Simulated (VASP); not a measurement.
# P in VASP: settings compared

The runs below take P through single point, with PBE, r2SCAN.

Program: VASP 6.6.1. These are calculated values, not measurements. Logs are shortened: lines on timing, memory, paths and dates and some standing lists are left out, and cuts for length are marked.

## 1. The cell of the first run

The cell holds a slab with vacuum, 4 atoms: a = 3.244 Å, b = 34.399 Å, c = 4.525 Å, α = 90.00°, β = 90.00°, γ = 90.00°.

## 2. Single point, PBE (strain -1.4%)

The input, INCAR:

```
SYSTEM = P
PREC     = Accurate       ! precision mode
ENCUT    = 500            ! plane-wave cutoff, eV
EDIFF    = 1E-6           ! SCF threshold, eV
ISMEAR   = -1             ! smearing method
SIGMA    = 0.02           ! smearing width, eV
LREAL    = .FALSE.        ! projectors in reciprocal space
LASPH    = .TRUE.         ! aspherical terms in the spheres
NELM     = 120            ! most SCF steps
ALGO     = Normal         ! electronic algorithm
ISIF     = 2              ! what is computed and relaxed
LWAVE    = .FALSE.        ! write WAVECAR
LCHARG   = .FALSE.        ! write CHGCAR
GGA      = PE             ! functional
NBANDS   = 18             ! bands
GGA_COMPAT= .FALSE.
```

The input, KPOINTS:

```
regular mesh
0
G
  8 2 6
  0 0 0
```

The input, POSCAR:

```
P
1.0
    3.2440192262      0.0000000000      0.0000000000
    0.0000000000     34.3992580862      0.0000000000
    0.0000000000      0.0000000000      4.5254124185
P
4
Direct
    0.0000000000      0.9694581394      0.5870406430
    0.0000000000      0.0305418606      0.4129593570
    0.5000000000      0.0305418606      0.0870406430
    0.5000000000      0.9694581394      0.9129593570
```

Potentials or basis: VASP PAW PBE potentials, release 64 (P).

Started as:

```console
> cat potpaw_PBE.64/P/POTCAR > POTCAR
> mpirun -np 1 vasp_std > vasp.out
```

OUTCAR:

```text
SYSTEM = P
   PREC = Accurate
   ENCUT = 500
   EDIFF = 1E-6
   ISMEAR = -1
   LREAL = .FALSE.
   LASPH = .TRUE.
   NELM = 120
   ISIF = 2
   GGA = PE

 ion  position               nearest neighbor table
   1  0.000  0.969  0.587-   4 2.19   4 2.19   2 2.24
   2  0.000  0.031  0.413-   3 2.19   3 2.19   1 2.24
   3  0.500  0.031  0.087-   2 2.19   2 2.19   4 2.24
   4  0.500  0.969  0.913-   1 2.19   1 2.19   3 2.24

  LATTYP: Found a simple orthorhombic cell.
 ALAT       =     3.2440192262
 B/A-ratio  =     1.3950017256
 C/A-ratio  =    10.6039008056

  Lattice vectors:

 A1 = (  -3.2440192262,   0.0000000000,   0.0000000000)
 A2 = (   0.0000000000,   0.0000000000,   4.5254124185)
 A3 = (   0.0000000000,  34.3992580862,   0.0000000000)

Analysis of symmetry for initial positions (statically):
=====================================================================
 Subroutine PRICEL returns:
 Original cell was already a primitive cell.

 Routine SETGRP: Setting up the symmetry group for a
 simple orthorhombic supercell.

 Subroutine GETGRP returns: Found  8 space group operations
 (whereof  4 operations were pure point group operations)
 out of a pool of  8 trial point group operations.

The static configuration has the point symmetry C_2h.
 The point group associated with its full space group is D_2h.

Analysis of symmetry for dynamics (positions and initial velocities):
=====================================================================
 Subroutine PRICEL returns:
 Original cell was already a primitive cell.

 Routine SETGRP: Setting up the symmetry group for a
 simple orthorhombic supercell.

 Subroutine GETGRP returns: Found  8 space group operations
 (whereof  4 operations were pure point group operations)
 out of a pool of  8 trial point group operations.

The dynamic configuration has the point symmetry C_2h.
 The point group associated with its full space group is D_2h.

 Subroutine INISYM returns: Found  8 space group operations
 (whereof  4 operations are pure point group operations),
 and found     1 'primitive' translations

----------------------------------------------------------------------------------------

                                     Primitive cell

  volume of cell :     504.9992

[... 90 lines left out ...]
   ENCUT  =  500.0 eV  36.75 Ry    6.06 a.u.   5.91 62.72  8.25*2*pi/ulx,y,z
   NELM   =    120;   NELMIN=  2; NELMDL= -5     # of ELM steps
   EDIFF  = 0.1E-05   stopping-criterion for ELM
   LREAL  =      F    real-space projection
   EDIFFG = 0.1E-04   stopping-criterion for IOM
   NSW    =      0    number of steps for IOM
   IBRION =     -1    ionic relax: 0-MD 1-quasi-New 2-CG
   NFREE  =      0    steps in history (QN), initial steepest desc. (CG)
   ISIF   =      2    stress and relaxation
   ISYM   =      2    0-nonsym 1-usesym 2-fastsym
   POTIM  = 0.5000    time-step for ionic-motion
   TEBEG  =    0.0;   TEEND  =   0.0 temperature during run
   PSTRESS=    0.0 pullay stress
   NELECT =      20.0000    total number of electrons
   NUPDOWN=      -1.0000    fix difference up-down
   EMIN   =  10.00;   EMAX   =-10.00  energy-range for DOS
   EFERMI =   0.00;   METHOD = LEGACY
   ISMEAR =    -1;   SIGMA  =   0.02  broadening in eV -4-tet -1-fermi 0-gaus
   EFERMI_NEDOS =   21; number of points for ismear=-14 and -15
   IALGO  =     38    algorithm
   IMIX   =      4    mixing-type and parameters
     AMIX     =   0.40;   BMIX     =  1.00
     AMIX_MAG =   1.60;   BMIX_MAG =  1.00
  volume/ion in A,a.u.               =     126.25       851.98
  Fermi-wavevector in a.u.,A,eV,Ry     =   0.558026  1.054517  4.236763  0.311393
  Thomas-Fermi vector in A             =   1.592873
   LORBIT       =      0    0 simple, 1 ext, 2 COOP (PROOUT), +10 PAW based schemes
   GGA     = PE    functional components
   LHFCALC =     F    Hartree Fock is set to
   AEXX    =    0.0000 exact exchange contribution
   IVDW    =     0    specifies the selected vdW correction
   LEPSILON=     F    determine dielectric tensor
   LRPA    =     F    only Hartree local field effects (RPA)
 non-spin polarized calculation
  energy-cutoff  :      500.00
  volume of cell :      505.00
 maximum number of plane-waves:     12900
 NGX is ok and might be reduce to    24

 number of electron      19.9999997 magnetization

 Free energy of the ion-electron system (eV)
  ---------------------------------------------------
  ext. energy  EPLUGINS =         0.00000000
  ---------------------------------------------------
  free energy    TOTEN  =       -21.43594017 eV

  energy without entropy =      -21.43594017  energy(sigma->0) =      -21.43594017

 E-fermi :  -2.9226     XC(G=0):  -1.8257

 val. band max:       -3.3048085421   @ k =   0.0000   0.0000   0.0000
 cond. band min:      -2.5509910769   @ k =   0.0000   0.5000   0.0000
 fundamental gap:      0.7538174652
 Fermi energy:        -2.9226061140

 k-point     1 :       0.0000    0.0000    0.0000
  band No.  band energies     occupation
      1     -18.5585      2.00000
      2     -16.0274      2.00000
      3     -12.4485      2.00000
      4      -9.1735      2.00000
      5      -8.0275      2.00000
      6      -7.9290      2.00000
[... 481 lines left out ...]
      5      -9.3554      2.00000
      6      -8.5650      2.00000
[... 10 lines left out ...]
     17       3.3093      0.00000
     18       3.5864      0.00000

 [... further k-points ...]

------------------------ aborting loop because EDIFF is reached ----------------------------------------

  FORCE on cell =-STRESS in cart. coord.  units (eV):
  Direction    XX          YY          ZZ          XY          YZ          ZX
  --------------------------------------------------------------------------------------
  -------------------------------------------------------------------------------------
  Total        2.3872591      0.4266116      1.4801009      0.0000000     -0.0000000      0.0000000
  in kB        7.5738984      1.3534824      4.6958179      0.0000000     -0.0000000      0.0000000
  external PRESSURE =       4.5410662 kB  Pullay stress =       0.0000000 kB

 VOLUME and BASIS-vectors are now :
 -----------------------------------------------------------------------------
  energy-cutoff  :      500.00
  volume of cell :      505.00
      direct lattice vectors                 reciprocal lattice vectors
     3.244019226  0.000000000  0.000000000     0.308259579  0.000000000  0.000000000
     0.000000000 34.399258086  0.000000000     0.000000000  0.029070394  0.000000000
     0.000000000  0.000000000  4.525412419     0.000000000  0.000000000  0.220974335

 POSITION                                       TOTAL-FORCE (eV/Angst)
 -----------------------------------------------------------------------------------
      0.00000     33.34864      2.65660         0.000000     -0.105437     -0.189966
      0.00000      1.05062      1.86881         0.000000      0.105437      0.189966
      1.62201      1.05062      0.39389         0.000000      0.105437     -0.189966
      1.62201     33.34864      4.13152         0.000000     -0.105437      0.189966
 -----------------------------------------------------------------------------------
    total drift:                               -0.000000     -0.000000      0.000000

  FREE ENERGIE OF THE ION-ELECTRON SYSTEM (eV)
  ---------------------------------------------------
  free  energy   TOTEN  =       -21.4359401706 eV

  energy  without entropy=      -21.4359401704  energy(sigma->0) =      -21.43594017
```

stdout:

```text
POSCAR found type information on POSCAR P
 POSCAR found :  1 types and       4 ions
 scaLAPACK will be used
 LDA part: xc-table for (Slater+PW92), standard interpolation
 POSCAR, INCAR and KPOINTS ok, starting setup
 FFT: planning ... GRIDC
 FFT: planning ... GRID_SOFT
 FFT: planning ... GRID
 WAVECAR not read
 entering main loop
```

Wall time 4.3 min (1 thread of Intel Xeon 6975P-C (Granite Rapids), shared host); peak memory 0.62 GiB.

What came out:

```
Free energy            : -21.4359 eV
Largest force          : 0.217 eV/Å
Band gap on the k mesh : 0.75 eV
```

Forces on the atoms (eV/Å):
```
P    0.000 -0.105 -0.190
P    0.000  0.105  0.190
P    0.000  0.105 -0.190
P    0.000 -0.105  0.190
```

Caveat: the cell differs from its parent crystal (strain -1.4%); there is no dipole correction, which matters where the two faces differ.

## 3. Single point, r2SCAN (strain -1.4%)

POSCAR is that of step 2.

The input, INCAR.step1:

```
SYSTEM = P
PREC = Accurate
ENCUT = 550
ISMEAR = 0
SIGMA = 0.01
LREAL = .False.
LASPH = .True.
NELM = 120
NBANDS = 18
GGA = PE
ALGO = Normal
EDIFF = 1E-5
LWAVE = .True.
LCHARG = .False.
GGA_COMPAT = .False.
```

The input, INCAR.step2:

```
SYSTEM = P
PREC = Accurate
ENCUT = 550
EDIFF = 1E-6
ISMEAR = 0
SIGMA = 0.01
LREAL = .False.
LASPH = .True.
NELM = 120
ALGO = Normal
ISIF = 2
LWAVE = .False.
LCHARG = .True.
METAGGA = R2SCAN
LMIXTAU = .True.
LELF = .True.
LVHAR = .True.
NBANDS = 18
ISTART = 1
GGA_COMPAT = .False.
```

The input, KPOINTS:

```
regular mesh
0
Gamma
  8 2 6
  0 0 0
```

Potentials or basis: VASP PAW PBE potentials, release 64 (P).

Started as:

```console
> cat potpaw_PBE.64/P/POTCAR > POTCAR
> cp INCAR.step1 INCAR
> mpirun -np 1 vasp_std > vasp.out
> cp INCAR.step2 INCAR
> mpirun -np 1 vasp_std > vasp.out
```

Run time: 24 min. Hardware: 1 thread of Intel Xeon 6975P-C (Granite Rapids), shared host; peak memory 0.82 GiB.

The run converged. Its results:

```yaml
Free_energy: -35.7674 eV
Largest_force: 0.124 eV/Å
Band_gap_on_the_k_mesh: 0.93 eV
```

Forces on the atoms (eV/Å):
```
P    0.000  0.057  0.110
P    0.000 -0.057 -0.110
P    0.000 -0.057  0.110
P    0.000  0.057 -0.110
```

Levels at points of the mesh, in eV from the valence-band top:
```csv
k point,band 8,band 9,band 10,band 11,band 12,band 13
"(0.00, 0.00, 0.00)",-1.91,-1.83,0.00,0.93,2.03,3.24
"(0.50, 0.00, 0.00)",-2.89,-2.06,-2.06,1.49,1.49,2.33
"(0.00, 0.50, 0.00)",-1.91,-1.83,0.00,0.93,2.03,3.24
"(0.50, 0.50, 0.00)",-2.89,-2.06,-2.06,1.49,1.49,2.33
"(0.00, 0.00, 0.50)",-2.66,-1.24,-1.24,2.60,2.60,4.00
"(0.50, 0.00, 0.50)",-4.87,-1.25,-1.25,2.64,2.64,4.34
"(0.00, 0.50, 0.50)",-2.66,-1.24,-1.24,2.60,2.60,4.00
"(0.50, 0.50, 0.50)",-4.87,-1.25,-1.25,2.64,2.64,4.34
```

Caveat: the cell differs from its parent crystal (strain -1.4%); there is no dipole correction, which matters where the two faces differ; the PAW data sets were made with another functional, which shifts forces and pressure a little.
